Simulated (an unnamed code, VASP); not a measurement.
# As in VASP and in the unnamed code

Contents of INCAR:

```
SYSTEM = As
ALGO = Normal ; EDIFF = 1E-7
EDIFFG = -0.002 ; ENCUT = 500
GGA = PS ; GGA_COMPAT = .False.
IBRION = 2 ; ISIF = 3
ISMEAR = 0 ; IVDW = 12
LASPH = .True. ; LCHARG = .False.
LREAL = .False. ; LWAVE = .False.
NELM = 120 ; NELMIN = 4
NSW = 100 ; PREC = Accurate
SIGMA = 0.01
```

Contents of KPOINTS:

```
k-points
0
Gamma
  10 10 10
  0 0 0
```

POSCAR

```
As
1.0
    1.8808548662     -5.2753311015      0.0000000000
    1.8808548662      5.2753311015      0.0000000000
    0.0000000000      0.0000000000      4.0379203252
As
4
Direct
    0.3848492735      0.6151507265      0.9543401605
    0.6151507265      0.3848492735      0.0456598395
    0.1151507265      0.8848492735      0.4543401605
    0.8848492735      0.1151507265      0.5456598395
```

Input for the unnamed code:

```yaml
crystal:
  lattice:
    - [1.8808548662, -5.2753311015, 0.0]
    - [1.8808548662, 5.2753311015, 0.0]
    - [0.0, 0.0, 4.0379203252]
  atoms:
    - { symbol: As, position: [0.3848492735, 0.6151507265, 0.9543401605] }
    - { symbol: As, position: [0.6151507265, 0.3848492735, 0.0456598395] }
    - { symbol: As, position: [0.1151507265, 0.8848492735, 0.4543401605] }
    - { symbol: As, position: [0.8848492735, 0.1151507265, 0.5456598395] }
basis:
  ecutwfc: 420
kpoints:
  mp_grid: { grid: [10, 10, 10] }
hamiltonian:
  xc: pbesol
  dispersion: d3bj
  pseudopotentials: { kind: paw }
scf:
  occupations: { method: gaussian, width: 0.01 }
output:
  forces: true
  stress: true
  eigenvalues: true
  write_density: true
  write_potential: true
  elf: true
  volumetric_format: npy
relax:
  adjacent_minimum: "off"
  f_tol: 0.002
  max_steps: 80
  cell: { stress_tol: 0.02 }
```

Alike in both runs: task relaxation of cell and atoms; functional PBEsol; dispersion D3(BJ); k mesh 10 × 10 × 10; occupations gaussian, width 0.01 eV; no spin polarisation.

|  | VASP | unnamed code |
| --- | --- | --- |
| version | VASP 6.6.1 | unnamed code |
| potentials or method | VASP PAW PBE potentials, release 64 (As) | scalar-relativistic, plane waves, PAW |
| plane-wave cutoff (eV) | 500 | 420 |
| valence electrons in the cell | 20 | 60 |

```tsv
	VASP	unnamed code	unnamed code less VASP
gap on the k mesh at the Fermi level, each at its own relaxed structure (eV)	none	none	-
relaxed volume (Å³/atom)	20.14	20.10	-0.038
relaxed length of the cell vector where the two differ most in proportion (Å)	4.085	4.092	+0.0064
```

VASP's potentials were made for PBE, not for PBEsol. A gap of «none» marks a metal or a gap that the smearing closes. VASP's potentials hold 20 valence electrons a cell and the unnamed code's 60, so a difference there can come from the potentials and not from the codes.

Run times:

- unnamed code: 54 s of wall time on 4 threads of an Arm Neoverse V1, started by `dft run input.yaml --threads 4 --pin off --max-ram 6144MiB --backend cpu --events-out ev --progress --plain --runs-dir out`.

Each time is that of a single run on a shared host, so it is rough. The unnamed code's time covers its whole relaxation, of 7 steps. The unnamed code was a development build. These times show the scale of the cost.
